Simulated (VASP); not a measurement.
Wanted: the native input for a VASP 6.6.1 run.

```
Task                   : single point
Functional             : LDA
Potentials or basis    : VASP PAW LDA potentials, release 64 (Ga_d, N)
Cutoff                 : 600 eV
k mesh                 : 7 × 7 × 4
Occupations            : gaussian, width 0.01 eV
Spin                   : no spin polarisation
Dipole correction      : no
Further INCAR settings : ALGO = Normal; EDIFF = 1e-06; NBANDS = 26
```

The structure of GaN lies in POSCAR:

```
GaN
1.0
    3.1800000000      0.0000000000      0.0000000000
   -1.5900000000      2.7539600000      0.0000000000
    0.0000000000      0.0000000000      5.1660000000
Ga N
2 2
Direct
    0.3333333333      0.6666666667      0.0000000000
    0.6666666667      0.3333333333      0.5000000000
    0.3333333333      0.6666666667      0.3750000000
    0.6666666667      0.3333333333      0.8750000000
```

These files were run (other wordings do the same):

INCAR

```
ALGO     = Normal         # electronic algorithm
EDIFF    = 1E-6           # SCF threshold, eV
ENCUT    = 600            # plane-wave cutoff, eV
GGA_COMPAT= F            
ISIF     = 2              # what is computed and relaxed
ISMEAR   = 0              # smearing method
LASPH    = T              # aspherical terms in the spheres
LCHARG   = F              # write CHGCAR
LREAL    = F              # projectors in reciprocal space
LWAVE    = F              # write WAVECAR
NBANDS   = 26             # bands
NELM     = 120            # most SCF steps
PREC     = Accurate       # precision mode
SIGMA    = 0.01           # smearing width, eV
```

KPOINTS

```
k-points
0
Gamma
  7 7 4
```

Potentials or basis: VASP PAW LDA potentials, release 64 (Ga_d, N).

The run is started by

```console
$ cat potpaw_LDA.64/Ga_d/POTCAR potpaw_LDA.64/N/POTCAR > POTCAR
$ mpirun -np 1 vasp_std > vasp.out
```

It gave:

| Property | Result |
| --- | --- |
| Pressure | -3.5 GPa |
| Largest force | 0.128 eV/Å |
| Band gap on the k mesh | 1.99 eV |

Caveat: the cell stands under tension.

It took 66 s on 1 thread of Intel Xeon 8259CL, on a shared host, peak memory 0.17 GiB.
